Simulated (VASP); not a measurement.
# Al2O3 (R3m) in VASP: further runs, part 2 of 2

VASP 6.6.1. The steps go on from the part before.

**3. Single point, PBE**

This run uses another cell than the first one, of 9.36 Å³/atom.

Contents of INCAR:

```
SYSTEM = Al2O3
PREC = Accurate ; ENCUT = 600
EDIFF = 1E-6 ; ISMEAR = -1
SIGMA = 0.05 ; LREAL = .FALSE.
LASPH = .TRUE. ; NELM = 120
ALGO = Normal ; ISIF = 2
LWAVE = .FALSE. ; LCHARG = .TRUE.
GGA = PE ; LELF = .TRUE.
LVHAR = .TRUE. ; NBANDS = 20
GGA_COMPAT = .FALSE.
```

Contents of KPOINTS:

```
regular mesh
0
G
  9 9 9
  0 0 0
```

Contents of POSCAR:

```
Al2O3
1.0
    1.5008432480      0.8665122532      5.9973823312
   -1.5008432480      0.8665122532      5.9973823312
    0.0000000000     -1.7330245065      5.9973823312
Al O
2 3
Direct
    0.3081007034      0.3081007034      0.3081007034
    0.8070853776      0.8070853776      0.8070853776
    0.1930616225      0.1930616225      0.1930616225
    0.4173087671      0.4173087671      0.4173087671
    0.9714425094      0.9714425094      0.9714425094
```

Potentials or basis: VASP PAW PBE potentials, release 64 (Al, O).

Command:

```bash
cat potpaw_PBE.64/Al/POTCAR potpaw_PBE.64/O/POTCAR > POTCAR
mpirun -np 1 vasp_std > vasp.out
```

OUTCAR:

```text
SYSTEM = Al2O3
   PREC = Accurate
   ENCUT = 600
   EDIFF = 1E-6
   ISMEAR = -1
   LREAL = .FALSE.
   LASPH = .TRUE.
   NELM = 120
   ISIF = 2
   GGA = PE

 ion  position               nearest neighbor table
   1  0.308  0.308  0.308-   5 1.73   5 1.73   5 1.73   4 1.96   3 2.07
   2  0.807  0.807  0.807-   3 1.97   3 1.97   3 1.97   4 2.01   4 2.01   4 2.01
   3  0.193  0.193  0.193-   2 1.97   2 1.97   2 1.97   1 2.07
   4  0.417  0.417  0.417-   1 1.96   2 2.01   2 2.01   2 2.01
   5  0.971  0.971  0.971-   1 1.73   1 1.73   1 1.73

  LATTYP: Found a trigonal (rhomboedric) cell.
 ALAT       =     6.2427533002
 COS(alpha) =     0.8844025321

  Lattice vectors:

 A1 = (   1.5008432480,   0.8665122532,   5.9973823312)
 A2 = (  -1.5008432480,   0.8665122532,   5.9973823312)
 A3 = (   0.0000000000,  -1.7330245065,   5.9973823312)

Analysis of symmetry for initial positions (statically):
=====================================================================
 Subroutine PRICEL returns:
 Original cell was already a primitive cell.

 Routine SETGRP: Setting up the symmetry group for a
 trigonal (rhombohedral) supercell.

 Subroutine GETGRP returns: Found  6 space group operations
 (whereof  6 operations were pure point group operations)
 out of a pool of 12 trial point group operations.

The static configuration has the point symmetry C_3v.

Analysis of symmetry for dynamics (positions and initial velocities):
=====================================================================
 Subroutine PRICEL returns:
 Original cell was already a primitive cell.

 Routine SETGRP: Setting up the symmetry group for a
 trigonal (rhombohedral) supercell.

 Subroutine GETGRP returns: Found  6 space group operations
 (whereof  6 operations were pure point group operations)
 out of a pool of 12 trial point group operations.

The dynamic configuration has the point symmetry C_3v.

 Subroutine INISYM returns: Found  6 space group operations
 (whereof  6 operations are pure point group operations),
 and found     1 'primitive' translations

----------------------------------------------------------------------------------------

                                     Primitive cell

  volume of cell :      46.7975

  direct lattice vectors                    reciprocal lattice vectors
     1.500843248  0.866512253  5.997382331     0.333146050  0.192341962  0.055579804
    -1.500843248  0.866512253  5.997382331    -0.333146050  0.192341962  0.055579804
     0.000000000 -1.733024507  5.997382331     0.000000000 -0.384683923  0.055579804

  length of vectors
     6.242753300  6.242753300  6.242753300     0.388678319  0.388678319  0.388678319

  position of ions in fractional coordinates (direct lattice)
     0.308100703  0.308100703  0.308100703
     0.807085378  0.807085378  0.807085378
     0.193061622  0.193061622  0.193061622
     0.417308767  0.417308767  0.417308767
     0.971442509  0.971442509  0.971442509

  ion indices of the primitive-cell ions
   primitive index   ion index
                 1           1
                 2           2
[... 23 lines left out ...]
     0.000000000  0.000000000  0.000000000

 Subroutine IBZKPT returns following result:
 ===========================================

 Found     85 irreducible k-points:

 Following reciprocal coordinates:
            Coordinates               Weight
  0.000000  0.000000  0.000000      1.000000
  0.111111  0.000000  0.000000      6.000000
  0.222222  0.000000  0.000000      6.000000
  0.333333  0.000000  0.000000      6.000000
  0.444444  0.000000  0.000000      6.000000
  0.111111  0.111111  0.000000      6.000000
[... 16 lines left out ...]
 -0.333333  0.333333  0.000000      6.000000
  0.444444  0.444444  0.000000      6.000000
 [... further k-points ...]
   k-points           NKPTS =     85   k-points in BZ     NKDIM =     85   number of bands    NBANDS=     20
   number of dos      NEDOS =    301   number of ions     NIONS =      5
   total plane-waves  NPLWV = 125000
   dimension x,y,z NGX =    50 NGY =   50 NGZ =   50
   dimension x,y,z NGXF=   100 NGYF=  100 NGZF=  100
   ions per type =               2   3
   NGX,Y,Z   is equivalent  to a cutoff of  13.32, 13.32, 13.32 a.u.
   NGXF,Y,Z  is equivalent  to a cutoff of  26.63, 26.63, 26.63 a.u.
 SYSTEM =  Al2O3
   PREC   = accura    normal or accurate (medium, high low for compatibility)
   ISTART =      0    job   : 0-new  1-cont  2-samecut
   ICHARG =      2    charge: 1-file 2-atom 10-const
   ISPIN  =      1    spin polarized calculation?
   LNONCOLLINEAR =      F non collinear calculations
   LSORBIT =      F    spin-orbit coupling
   LASPH  =      T    aspherical Exc in radial PAW
   ENCUT  =  600.0 eV  44.10 Ry    6.64 a.u.  12.47 12.47 12.47*2*pi/ulx,y,z
   NELM   =    120;   NELMIN=  2; NELMDL= -5     # of ELM steps
   EDIFF  = 0.1E-05   stopping-criterion for ELM
   LREAL  =      F    real-space projection
   EDIFFG = 0.1E-04   stopping-criterion for IOM
   NSW    =      0    number of steps for IOM
   IBRION =     -1    ionic relax: 0-MD 1-quasi-New 2-CG
   NFREE  =      0    steps in history (QN), initial steepest desc. (CG)
   ISIF   =      2    stress and relaxation
   ISYM   =      2    0-nonsym 1-usesym 2-fastsym
   POTIM  = 0.5000    time-step for ionic-motion
   TEBEG  =    0.0;   TEEND  =   0.0 temperature during run
   PSTRESS=    0.0 pullay stress
   NELECT =      24.0000    total number of electrons
   NUPDOWN=      -1.0000    fix difference up-down
   EMIN   =  10.00;   EMAX   =-10.00  energy-range for DOS
   EFERMI =   0.00;   METHOD = LEGACY
   ISMEAR =    -1;   SIGMA  =   0.05  broadening in eV -4-tet -1-fermi 0-gaus
   EFERMI_NEDOS =   21; number of points for ismear=-14 and -15
   IALGO  =     38    algorithm
   IMIX   =      4    mixing-type and parameters
     AMIX     =   0.40;   BMIX     =  1.00
     AMIX_MAG =   1.60;   BMIX_MAG =  1.00
  volume/ion in A,a.u.               =       9.36        63.16
  Fermi-wavevector in a.u.,A,eV,Ry     =   1.310401  2.476299 23.363257  1.717151
  Thomas-Fermi vector in A             =   2.440934
   LORBIT       =      0    0 simple, 1 ext, 2 COOP (PROOUT), +10 PAW based schemes
   GGA     = PE    functional components
   LHFCALC =     F    Hartree Fock is set to
   AEXX    =    0.0000 exact exchange contribution
   IVDW    =     0    specifies the selected vdW correction
   LEPSILON=     F    determine dielectric tensor
   LRPA    =     F    only Hartree local field effects (RPA)
 non-spin polarized calculation
  energy-cutoff  :      600.00
  volume of cell :       46.80
 maximum number of plane-waves:      1582
 NGX is ok and might be reduce to    50
   NGX = 25   NGY = 25   NGZ = 25

 number of electron      24.0000000 magnetization

 Free energy of the ion-electron system (eV)
  ---------------------------------------------------
  ext. energy  EPLUGINS =         0.00000000
  ---------------------------------------------------
  free energy    TOTEN  =       -36.91475556 eV

  energy without entropy =      -36.91475556  energy(sigma->0) =      -36.91475556

 E-fermi :   6.7042     XC(G=0): -11.1596

 val. band max:        5.8137172619   @ k =   0.0000   0.0000   0.0000
 cond. band min:       9.8883857085   @ k =   0.0000   0.0000   0.0000
 fundamental gap:      4.0746684466
 Fermi energy:         6.7041764955

 k-point     1 :       0.0000    0.0000    0.0000
  band No.  band energies     occupation
      1     -13.9429      2.00000
      2     -12.1068      2.00000
      3     -10.8576      2.00000
      4       0.9989      2.00000
      5       1.3421      2.00000
      6       1.7935      2.00000
[... 541 lines left out ...]
     19      19.0103      0.00000
     20      20.9531      0.00000

 [... further k-points ...]

------------------------ aborting loop because EDIFF is reached ----------------------------------------

  FORCE on cell =-STRESS in cart. coord.  units (eV):
  Direction    XX          YY          ZZ          XY          YZ          ZX
  --------------------------------------------------------------------------------------
  -------------------------------------------------------------------------------------
  Total        1.1337862      1.1337862     -2.4074402      0.0000000      0.0000000      0.0000000
  in kB       38.8167095     38.8167095    -82.4219840      0.0000000      0.0000000      0.0000000
  external PRESSURE =      -1.5961883 kB  Pullay stress =       0.0000000 kB

 VOLUME and BASIS-vectors are now :
 -----------------------------------------------------------------------------
  energy-cutoff  :      600.00
  volume of cell :       46.80
      direct lattice vectors                 reciprocal lattice vectors
     1.500843248  0.866512253  5.997382331     0.333146050  0.192341962  0.055579804
    -1.500843248  0.866512253  5.997382331    -0.333146050  0.192341962  0.055579804
     0.000000000 -1.733024507  5.997382331     0.000000000 -0.384683923  0.055579804

 POSITION                                       TOTAL-FORCE (eV/Angst)
 -----------------------------------------------------------------------------------
      0.00000     -0.00000      5.54339         0.000000      0.000000     -0.004971
      0.00000     -0.00000     14.52120         0.000000     -0.000000      0.002100
      0.00000     -0.00000      3.47359         0.000000      0.000000     -0.001477
      0.00000     -0.00000      7.50828         0.000000     -0.000000      0.002347
      0.00000     -0.00000     17.47834         0.000000     -0.000000      0.002001
 -----------------------------------------------------------------------------------
    total drift:                                0.000000     -0.000000      0.000101

  FREE ENERGIE OF THE ION-ELECTRON SYSTEM (eV)
  ---------------------------------------------------
  free  energy   TOTEN  =       -36.9147555613 eV

  energy  without entropy=      -36.9147555612  energy(sigma->0) =      -36.91475556
```

OSZICAR:

```text
N       E                     dE             d eps       ncg     rms          rms(c)
DAV:   1     0.935407428093E+02    0.93541E+02   -0.13462E+04  3400   0.125E+03
DAV:   2    -0.361085872806E+02   -0.12965E+03   -0.12613E+03  3964   0.254E+02
DAV:   3    -0.414424511919E+02   -0.53339E+01   -0.53163E+01  4520   0.509E+01
DAV:   4    -0.414713792059E+02   -0.28928E-01   -0.28924E-01  4204   0.415E+00
DAV:   5    -0.414716715364E+02   -0.29233E-03   -0.29233E-03  4440   0.414E-01    0.129E+01
DAV:   6    -0.369207161814E+02    0.45510E+01   -0.14178E+01  3920   0.264E+01    0.462E+00
DAV:   7    -0.369138859417E+02    0.68302E-02   -0.33491E-01  4044   0.389E+00    0.243E+00
DAV:   8    -0.369097831738E+02    0.41028E-02   -0.33519E-02  4284   0.193E+00    0.789E-01
DAV:   9    -0.369141738181E+02   -0.43906E-02   -0.12608E-02  4192   0.998E-01    0.215E-01
DAV:  10    -0.369148324824E+02   -0.65866E-03   -0.16053E-03  4032   0.310E-01    0.715E-02
DAV:  11    -0.369147482971E+02    0.84185E-04   -0.18159E-04  4384   0.128E-01    0.393E-02
DAV:  12    -0.369147575832E+02   -0.92861E-05   -0.10593E-04  3940   0.860E-02    0.141E-02
DAV:  13    -0.369147553674E+02    0.22157E-05   -0.11732E-05  4288   0.297E-02    0.371E-03
DAV:  14    -0.369147555613E+02   -0.19384E-06   -0.13643E-06  3804   0.780E-03
   1 F= -.36914756E+02 E0= -.36914756E+02  d E =-.838204E-10
```

stdout:

```text
POSCAR found type information on POSCAR AlO
 POSCAR found :  2 types and       5 ions
 scaLAPACK will be used
 LDA part: xc-table for (Slater+PW92), standard interpolation
 POSCAR, INCAR and KPOINTS ok, starting setup
 FFT: planning ... GRIDC
 FFT: planning ... GRID_SOFT
 FFT: planning ... GRID
 WAVECAR not read
 entering main loop
```

Wall time 2.8 min (1 thread of Intel Xeon 6975P-C (Granite Rapids), shared host); peak memory 0.36 GiB.

What came out:

* Free energy: -36.9148 eV
* Pressure: -0.2 GPa
* Largest force: 0.005 eV/Å
* Band gap on the k mesh: 4.07 eV

Forces on the atoms (eV/Å):
```
Al   0.000  0.000 -0.005
Al   0.000  0.000  0.002
O    0.000  0.000 -0.001
O    0.000  0.000  0.002
O    0.000  0.000  0.002
```

Levels at points of the mesh, in eV from the valence-band top:
| k point | band 10 | band 11 | band 12 | band 13 | band 14 | band 15 |
| --- | --- | --- | --- | --- | --- | --- |
| (0.00, 0.00, 0.00) | -0.73 | -0.73 | 0.00 | 4.07 | 7.52 | 7.82 |

Caveat: an odd mesh through Γ misses points on the zone boundary, where band edges can lie.
